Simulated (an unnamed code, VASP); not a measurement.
**InSb in VASP and in the unnamed code**

Contents of POSCAR:

```
InSb
1.0
    0.0000000000      3.2795130175      3.2795130175
    3.2795130175      0.0000000000      3.2795130175
    3.2795130175      3.2795130175      0.0000000000
In Sb
1 1
Direct
    0.0000000000      0.0000000000      0.0000000000
    0.2500000000      0.2500000000      0.2500000000
```

INCAR.step1

```
  ALGO = Normal
  EDIFF = 1E-4
  ENCUT = 520
  GGA = PE
  GGA_COMPAT = False
  ISMEAR = -1
  LASPH = True
  LCHARG = False
  LREAL = False
  LSORBIT = True
  LWAVE = True
  MAGMOM = 0 0 0 0 0 0
  NBANDS = 30
  NELM = 150
  PREC = Accurate
  SIGMA = 0.02
```

INCAR.step2

```
  ALGO = Normal
  EDIFF = 1E-7
  ENCUT = 520
  GGA_COMPAT = False
  ISIF = 2
  ISMEAR = -1
  ISTART = 1
  LASPH = True
  LCHARG = True
  LMIXTAU = True
  LORBIT = 11
  LORBMOM = True
  LREAL = False
  LSORBIT = True
  LVHAR = True
  LWAVE = False
  MAGMOM = 0 0 0 0 0 0
  METAGGA = R2SCAN
  NBANDS = 30
  NELM = 150
  PREC = Accurate
  SIGMA = 0.02
```

File KPOINTS:

```
k-points
0
Gamma
  6 6 6
```

Input for the unnamed code:

```yaml
crystal:
  lattice:
    - [0.0, 3.2795130175, 3.2795130175]
    - [3.2795130175, 0.0, 3.2795130175]
    - [3.2795130175, 3.2795130175, 0.0]
  atoms:
    - { symbol: In, position: [0.0, 0.0, 0.0] }
    - { symbol: Sb, position: [0.25, 0.25, 0.25] }
kpoints:
  mp_grid: { grid: [6, 6, 6] }
  band_path:
    path:
      - [0.0, 0.0, 0.0]
      - [-0.5, -0.5, 0.0]
      - [-0.375, -0.375, 0.25]
      - [-0.375, 0.0, 0.375]
      - [0.0, 0.0, 0.5]
      - [-0.5, -0.25, 0.25]
    npoints: 1
hamiltonian:
  xc: r2scan
scf:
  occupations: { method: fermi_dirac, width: 0.02 }
  n_extra_bands: 8
magnetization:
  noncollinear: true
  spin_orbit: true
output:
  forces: true
  stress: true
  eigenvalues: true
  write_density: true
  write_potential: true
  elf: true
  volumetric_format: npy
```

Alike in both runs: task single point; functional r2SCAN; k mesh 6 × 6 × 6; occupations fermi-dirac, width 0.02 eV; non-collinear spin, spin-orbit coupling.

|  | VASP | unnamed code |
| --- | --- | --- |
| version | VASP 6.6.1 | unnamed code |
| potentials or method | VASP PAW PBE potentials, release 64 (In_d, Sb) | plane waves, PAW |
| plane-wave cutoff (eV) | 520 | 500 |
| valence electrons in the cell | 18 | 28 |

VASP gave:

```
pressure (GPa) : 0.1
```

What did the unnamed code give for the same quantities?

Pressure (GPa): 0.0.

VASP's potentials were made for PBE, not for r2SCAN. VASP's potentials hold 18 valence electrons a cell and the unnamed code's 28, so a difference there can come from the potentials and not from the codes.

Time and hardware:

- unnamed code: 5.1 s of wall time on 1 NVIDIA H100 GPU, with 2 threads of an AMD EPYC 7R13 (Zen 3).

Each run was timed once on a host shared with other jobs, which can slow it. A run may also have computed things that aren't shown. The unnamed code was a development build. These times show the scale of the cost.
